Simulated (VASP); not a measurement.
# Na (a cell with a defect) in VASP: a series of runs

Na (a cell with a defect) is run at these levels: PBEsol; tasks: single point.

Program: VASP 6.6.1. These are calculated values, not measurements. Logs are shortened: lines on timing, memory, paths and dates and some standing lists are left out, and cuts for length are marked.

### Step 1. The cell of the first run

The cell holds a defect, 17 atoms: a = 8.460 Å, b = 8.460 Å, c = 8.460 Å, α = 90.00°, β = 90.00°, γ = 90.00°.

### Step 2. Single point, PBEsol

The input, INCAR:

```
SYSTEM = Na
PREC = Accurate ; ENCUT = 520
EDIFF = 1E-7 ; ISMEAR = -1
SIGMA = 0.1 ; LREAL = Auto
LASPH = .TRUE. ; NELM = 80
ALGO = Normal ; ISIF = 2
LWAVE = .FALSE. ; LCHARG = .FALSE.
GGA = PS ; NBANDS = 74
```

The input, KPOINTS:

```
Automatic mesh
0
G
  2 2 2
  0 0 0
```

The input, POSCAR:

```
Na
1.0
    8.4600000000      0.0000000000      0.0000000000
    0.0000000000      8.4600000000      0.0000000000
    0.0000000000      0.0000000000      8.4600000000
Na
17
Direct
    0.0280851064      0.0086170213      0.0587470449
    0.4961702128      0.0704373522     -0.0040543735
   -0.0182269504      0.4986052009      0.0047635934
   -0.1120567376     -0.0268912530      0.4159338061
    0.2174468085      0.2678605201      0.2798699764
    0.4742198582      0.5243971631      0.0453782506
    0.5547281324     -0.1073404255      0.4675413712
    0.7772340426      0.2712529551      0.2517375887
   -0.0288061466      0.5407919622      0.5352718676
    0.2409574468      0.7536052009      0.2688888889
    0.2526359338      0.3332624113      0.7185933806
    0.5236170213      0.5143026005      0.5036406619
    0.8186879433      0.7218439716      0.2214420804
    0.7728014184      0.2166312057      0.8023286052
    0.2451773050      0.7257328605      0.8372576832
    0.7999645390      0.7664302600      0.8074704492
    0.1131323877     -0.0261583924      0.6745153664
```

Potentials or basis: VASP PAW PBE potentials, release 64 (Na_pv).

Started as:

```
cat potpaw_PBE.64/Na_pv/POTCAR > POTCAR
mpirun -np 1 vasp_std > vasp.out
```

OUTCAR:

```text
SYSTEM = Na
   PREC = Accurate
   ENCUT = 520
   EDIFF = 1E-7
   ISMEAR = -1
   LREAL = Auto
   LASPH = .TRUE.
   NELM = 80
   ISIF = 2
   GGA = PS

 ion  position               nearest neighbor table
   1  0.028  0.009  0.059-
   2  0.496  0.070  0.996-
   3  0.982  0.499  0.005-
   4  0.888  0.973  0.416-  13 2.75
   5  0.217  0.268  0.280-
   6  0.474  0.524  0.045-
   7  0.555  0.893  0.468-
   8  0.777  0.271  0.252-
   9  0.971  0.541  0.535-
  10  0.241  0.754  0.269-
  11  0.253  0.333  0.719-
  12  0.524  0.514  0.504-
  13  0.819  0.722  0.221-   4 2.75
  14  0.773  0.217  0.802-
  15  0.245  0.726  0.837-  17 2.75
  16  0.800  0.766  0.807-
  17  0.113  0.974  0.675-  15 2.75

  LATTYP: Found a simple cubic cell.
 ALAT       =     8.4600000000

  Lattice vectors:

 A1 = (   8.4600000000,   0.0000000000,   0.0000000000)
 A2 = (   0.0000000000,   8.4600000000,   0.0000000000)
 A3 = (   0.0000000000,   0.0000000000,   8.4600000000)

Analysis of symmetry for initial positions (statically):
=====================================================================
 Subroutine PRICEL returns:
 Original cell was already a primitive cell.

 Routine SETGRP: Setting up the symmetry group for a
 simple cubic supercell.

 Subroutine GETGRP returns: Found  1 space group operations
 (whereof  1 operations were pure point group operations)
 out of a pool of 48 trial point group operations.

The static configuration has the point symmetry C_1 .

Analysis of symmetry for dynamics (positions and initial velocities):
=====================================================================
 Subroutine PRICEL returns:
 Original cell was already a primitive cell.

 Routine SETGRP: Setting up the symmetry group for a
 simple cubic supercell.

 Subroutine GETGRP returns: Found  1 space group operations
 (whereof  1 operations were pure point group operations)
 out of a pool of 48 trial point group operations.

The dynamic configuration has the point symmetry C_1 .

 Subroutine INISYM returns: Found  1 space group operations
 (whereof  1 operations are pure point group operations),
 and found     1 'primitive' translations

----------------------------------------------------------------------------------------

                                     Primitive cell

  volume of cell :     605.4957

  direct lattice vectors                    reciprocal lattice vectors
     8.460000000  0.000000000  0.000000000     0.118203310  0.000000000  0.000000000
     0.000000000  8.460000000  0.000000000     0.000000000  0.118203310  0.000000000
     0.000000000  0.000000000  8.460000000     0.000000000  0.000000000  0.118203310

  length of vectors
     8.460000000  8.460000000  8.460000000     0.118203310  0.118203310  0.118203310

  position of ions in fractional coordinates (direct lattice)
     0.028085106  0.008617021  0.058747045
     0.496170213  0.070437352  0.995945627
     0.981773050  0.498605201  0.004763593
     0.887943262  0.973108747  0.415933806
     0.217446809  0.267860520  0.279869976
     0.474219858  0.524397163  0.045378251
[... 9 lines left out ...]
     0.799964539  0.766430260  0.807470449
     0.113132388  0.973841608  0.674515366

  ion indices of the primitive-cell ions
   primitive index   ion index
                 1           1
                 2           2
                 3           3
                 4           4
                 5           5
                 6           6
[... 9 lines left out ...]
                16          16
                17          17

----------------------------------------------------------------------------------------

 KPOINTS: Automatic mesh

Automatic generation of k-mesh.
 Grid dimensions read from file:
 generate k-points for:    2    2    2

 Generating k-lattice:

  Cartesian coordinates                     Fractional coordinates (reciprocal lattice)
     0.059101655  0.000000000  0.000000000     0.500000000  0.000000000  0.000000000
     0.000000000  0.059101655  0.000000000     0.000000000  0.500000000  0.000000000
     0.000000000  0.000000000  0.059101655     0.000000000  0.000000000  0.500000000

  Length of vectors
     0.059101655  0.059101655  0.059101655

  Shift w.r.t. Gamma in fractional coordinates (k-lattice)
     0.000000000  0.000000000  0.000000000

 Subroutine IBZKPT returns following result:
 ===========================================

 Found      8 irreducible k-points:

 Following reciprocal coordinates:
            Coordinates               Weight
  0.000000  0.000000  0.000000      1.000000
  0.500000  0.000000  0.000000      1.000000
  0.000000  0.500000  0.000000      1.000000
  0.000000  0.000000  0.500000      1.000000
  0.500000  0.500000  0.000000      1.000000
  0.000000  0.500000  0.500000      1.000000
  0.500000  0.000000  0.500000      1.000000
  0.500000  0.500000  0.500000      1.000000
   k-points           NKPTS =      8   k-points in BZ     NKDIM =      8   number of bands    NBANDS=     74
   number of dos      NEDOS =    301   number of ions     NIONS =     17
   total plane-waves  NPLWV = 262144
   dimension x,y,z NGX =    64 NGY =   64 NGZ =   64
   dimension x,y,z NGXF=   128 NGYF=  128 NGZF=  128
   ions per type =              17
   NGX,Y,Z   is equivalent  to a cutoff of  12.58, 12.58, 12.58 a.u.
   NGXF,Y,Z  is equivalent  to a cutoff of  25.15, 25.15, 25.15 a.u.
 SYSTEM =  Na
   PREC   = accura    normal or accurate (medium, high low for compatibility)
   ISTART =      0    job   : 0-new  1-cont  2-samecut
   ICHARG =      2    charge: 1-file 2-atom 10-const
   ISPIN  =      1    spin polarized calculation?
   LNONCOLLINEAR =      F non collinear calculations
   LSORBIT =      F    spin-orbit coupling
   LASPH  =      T    aspherical Exc in radial PAW
   ENCUT  =  520.0 eV  38.22 Ry    6.18 a.u.  15.73 15.73 15.73*2*pi/ulx,y,z
   NELM   =     80;   NELMIN=  2; NELMDL= -5     # of ELM steps
   EDIFF  = 0.1E-06   stopping-criterion for ELM
   LREAL  =      T    real-space projection
   EDIFFG = 0.1E-05   stopping-criterion for IOM
   NSW    =      0    number of steps for IOM
   IBRION =     -1    ionic relax: 0-MD 1-quasi-New 2-CG
   NFREE  =      0    steps in history (QN), initial steepest desc. (CG)
   ISIF   =      2    stress and relaxation
   ISYM   =      2    0-nonsym 1-usesym 2-fastsym
   POTIM  = 0.5000    time-step for ionic-motion
   TEBEG  =    0.0;   TEEND  =   0.0 temperature during run
   PSTRESS=    0.0 pullay stress
   NELECT =     119.0000    total number of electrons
   NUPDOWN=      -1.0000    fix difference up-down
   EMIN   =  10.00;   EMAX   =-10.00  energy-range for DOS
   EFERMI =   0.00;   METHOD = LEGACY
   ISMEAR =    -1;   SIGMA  =   0.10  broadening in eV -4-tet -1-fermi 0-gaus
   EFERMI_NEDOS =   21; number of points for ismear=-14 and -15
   IALGO  =     38    algorithm
   IMIX   =      4    mixing-type and parameters
     AMIX     =   0.40;   BMIX     =  1.00
     AMIX_MAG =   1.60;   BMIX_MAG =  1.00
  volume/ion in A,a.u.               =      35.62       240.36
  Fermi-wavevector in a.u.,A,eV,Ry     =   0.951817  1.798673 12.326274  0.905956
  Thomas-Fermi vector in A             =   2.080322
   LORBIT       =      0    0 simple, 1 ext, 2 COOP (PROOUT), +10 PAW based schemes
   GGA     = PS    functional components
   LHFCALC =     F    Hartree Fock is set to
   AEXX    =    0.0000 exact exchange contribution
   IVDW    =     0    specifies the selected vdW correction
   LEPSILON=     F    determine dielectric tensor
   LRPA    =     F    only Hartree local field effects (RPA)
 non-spin polarized calculation
  energy-cutoff  :      520.00
  volume of cell :      605.50
 maximum number of plane-waves:     16384
 NGX is ok and might be reduce to    64

 number of electron     119.0000013 magnetization

 Free energy of the ion-electron system (eV)
  ---------------------------------------------------
  ext. energy  EPLUGINS =         0.00000000
  ---------------------------------------------------
  free energy    TOTEN  =       -22.11884022 eV

  energy without entropy =      -21.77620457  energy(sigma->0) =      -21.94752240

 E-fermi :   0.2215     XC(G=0):  -6.5795

 val. band max:        0.2126549305   @ k =   0.0000   0.5000   0.5000
 cond. band min:       0.2374873451   @ k =   0.5000   0.5000   0.0000
 fundamental gap:      0.0248324146
 Fermi energy:         0.2214679645

 k-point     1 :       0.0000    0.0000    0.0000
  band No.  band energies     occupation
      1     -24.7190      2.00000
      2     -24.6844      2.00000
      3     -24.6486      2.00000
      4     -24.6400      2.00000
      5     -24.6284      2.00000
      6     -24.6185      2.00000
[... 63 lines left out ...]
     70       1.6078      0.00000
     71       2.9625      0.00000

 k-point     2 :       0.5000    0.0000    0.0000
  band No.  band energies     occupation
      1     -24.7194      2.00000
      2     -24.6838      2.00000
      3     -24.6485      2.00000
      4     -24.6401      2.00000
      5     -24.6282      2.00000
      6     -24.6183      2.00000
[... 63 lines left out ...]
     70       2.0842      0.00000
     71       2.1252      0.00000

 k-point     3 :       0.0000    0.5000    0.0000
  band No.  band energies     occupation
      1     -24.7191      2.00000
      2     -24.6846      2.00000
      3     -24.6487      2.00000
      4     -24.6405      2.00000
      5     -24.6284      2.00000
      6     -24.6184      2.00000
[... 63 lines left out ...]
     70       2.0475      0.00000
     71       2.1392      0.00000

 k-point     4 :       0.0000    0.0000    0.5000
  band No.  band energies     occupation
      1     -24.7192      2.00000
      2     -24.6844      2.00000
      3     -24.6486      2.00000
      4     -24.6400      2.00000
      5     -24.6283      2.00000
      6     -24.6182      2.00000
[... 63 lines left out ...]
     70       1.9882      0.00000
     71       2.0338      0.00000

 k-point     5 :       0.5000    0.5000    0.0000
  band No.  band energies     occupation
      1     -24.7195      2.00000
      2     -24.6839      2.00000
      3     -24.6492      2.00000
      4     -24.6399      2.00000
      5     -24.6282      2.00000
      6     -24.6186      2.00000
[... 63 lines left out ...]
     70       2.5752      0.00000
     71       2.7236      0.00000

 k-point     6 :       0.0000    0.5000    0.5000
  band No.  band energies     occupation
      1     -24.7193      2.00000
      2     -24.6846      2.00000
      3     -24.6487      2.00000
      4     -24.6406      2.00000
      5     -24.6283      2.00000
      6     -24.6181      2.00000
[... 63 lines left out ...]
     70       2.5219      0.00000
     71       2.5702      0.00000

 k-point     7 :       0.5000    0.0000    0.5000
  band No.  band energies     occupation
      1     -24.7195      2.00000
      2     -24.6838      2.00000
      3     -24.6486      2.00000
      4     -24.6402      2.00000
      5     -24.6281      2.00000
      6     -24.6181      2.00000
[... 63 lines left out ...]
     70       2.6383      0.00000
     71       2.6817      0.00000

 k-point     8 :       0.5000    0.5000    0.5000
  band No.  band energies     occupation
      1     -24.7196      2.00000
      2     -24.6839      2.00000
      3     -24.6493      2.00000
      4     -24.6399      2.00000
      5     -24.6282      2.00000
      6     -24.6184      2.00000
[... 63 lines left out ...]
     70       2.6698      0.00000
     71       2.7203      0.00000
 [bands above 71 left out]

------------------------ aborting loop because EDIFF is reached ----------------------------------------

  FORCE on cell =-STRESS in cart. coord.  units (eV):
  Direction    XX          YY          ZZ          XY          YZ          ZX
  --------------------------------------------------------------------------------------
  -------------------------------------------------------------------------------------
  Total        3.3498129      4.1666631      3.2641680     -0.1858121     -0.3830719      0.5504333
  in kB        8.8638020     11.0252357      8.6371804     -0.4916696     -1.0136309      1.4564788
  external PRESSURE =       9.5087394 kB  Pullay stress =       0.0000000 kB

 VOLUME and BASIS-vectors are now :
 -----------------------------------------------------------------------------
  energy-cutoff  :      520.00
  volume of cell :      605.50
      direct lattice vectors                 reciprocal lattice vectors
     8.460000000  0.000000000  0.000000000     0.118203310  0.000000000  0.000000000
     0.000000000  8.460000000  0.000000000     0.000000000  0.118203310  0.000000000
     0.000000000  0.000000000  8.460000000     0.000000000  0.000000000  0.118203310

 POSITION                                       TOTAL-FORCE (eV/Angst)
 -----------------------------------------------------------------------------------
      0.23760      0.07290      0.49700         0.035747      0.122982     -0.224288
      4.19760      0.59590      8.42570        -0.199644     -0.283418      0.166864
      8.30580      4.21820      0.04030         0.270885     -0.299446     -0.067634
      7.51200      8.23250      3.51880         0.327210      0.319956      0.311790
      1.83960      2.26610      2.36770         0.065894      0.033179      0.107335
      4.01190      4.43640      0.38390         0.297005     -0.149698      0.021915
[... 9 lines left out ...]
      6.76770      6.48400      6.83120        -0.323321      0.078410     -0.047798
      0.95710      8.23870      5.70640         0.125159      0.348465     -0.238556
 -----------------------------------------------------------------------------------
    total drift:                                0.001004     -0.000061     -0.002192

  FREE ENERGIE OF THE ION-ELECTRON SYSTEM (eV)
  ---------------------------------------------------
  free  energy   TOTEN  =       -22.1188402189 eV

  energy  without entropy=      -21.7762045750  energy(sigma->0) =      -21.94752240
```

Wall time 13 min (1 thread of Intel Xeon 8481C, shared host); peak memory 0.63 GiB.

Results:

- Free energy: -22.1188 eV
- Pressure: 1.0 GPa
- Largest force: 0.559 eV/Å
- Band gap on the k mesh: zero (an odd number of electrons rules out a gap without spin polarisation)

Forces on the atoms (eV/Å):
```
Na   0.036  0.123 -0.224
Na  -0.200 -0.283  0.167
Na   0.271 -0.299 -0.068
Na   0.327  0.320  0.312
Na   0.066  0.033  0.107
Na   0.297 -0.150  0.022
Na  -0.432  0.295  0.197
Na  -0.202  0.191  0.001
Na   0.041 -0.049 -0.042
Na  -0.086 -0.031  0.120
Na  -0.003 -0.145  0.183
Na   0.100 -0.091  0.026
Na  -0.402 -0.299 -0.216
Na   0.126  0.152 -0.312
Na   0.260 -0.194  0.013
Na  -0.323  0.078 -0.048
Na   0.125  0.348 -0.239
```

Stress tensor (GPa, compression positive):
```
 0.89 -0.05  0.15
-0.05  1.10 -0.10
 0.15 -0.10  0.86
```

Caveat: the k points lie up to 0.37 Å⁻¹ apart, too coarse for converged energies and pressures of a metal; the PAW data sets were made with another functional, which shifts forces and pressure a little.

(Part 1 of 2 ends here.)

The gap in the log of VASP goes by the Fermi energy; the results here count the filled bands.